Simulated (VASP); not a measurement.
Here is a VASP 6.6.1 calculation.

INCAR

```
SYSTEM = Nb
PREC = Accurate ; ENCUT = 500
EDIFF = 1E-7 ; ISMEAR = -1
SIGMA = 0.15 ; LREAL = .FALSE.
LASPH = .TRUE. ; NELM = 120
ALGO = Normal ; ISIF = 3
LWAVE = .FALSE. ; LCHARG = .FALSE.
IBRION = 2 ; NSW = 80
EDIFFG = -0.001 ; GGA_COMPAT = .FALSE.
NELMIN = 4
```

Contents of KPOINTS:

```
Automatic mesh
0
G
  16 16 16
  0 0 0
```

File POSCAR:

```
Nb
1.0
   -1.6234717769      1.6234717769      1.6234717769
    1.6234717769     -1.6234717769      1.6234717769
    1.6234717769      1.6234717769     -1.6234717769
Nb
1
Direct
    0.0000000000      0.0000000000      0.0000000000
```

Potentials or basis: VASP PAW LDA potentials, release 64 (Nb_sv).

Command:

```sh
$ cat potpaw_LDA.64/Nb_sv/POTCAR > POTCAR
$ mpirun -np 1 vasp_std > vasp.out
```

Problem. What does it give for the relaxed volume?

Solution. 17.14 Å³/atom.

Problem. What does it give for the relaxed cell?

Solution. a = 2.813 Å, b = 2.813 Å, c = 2.813 Å, α = 109.47°, β = 109.47°, γ = 109.47°.

Problem. What does it give for the band gap on the k mesh?

Solution. Zero (an odd number of electrons rules out a gap without spin polarisation).

Problem. Estimate the space group after relaxing (to 0.1 Å).

Solution. Im-3m (No. 229).

Final structure:
```
CELL_PARAMETERS angstrom
-1.62434 1.62434 1.62434
1.62434 -1.62434 1.62434
1.62434 1.62434 -1.62434
ATOMIC_POSITIONS crystal
Nb 0.00000 0.00000 0.00000
```

The LDA cell relaxation behind this took 94 s of wall time on one MPI rank of Intel Xeon 8481C. The host was shared with other jobs, which can slow a run.
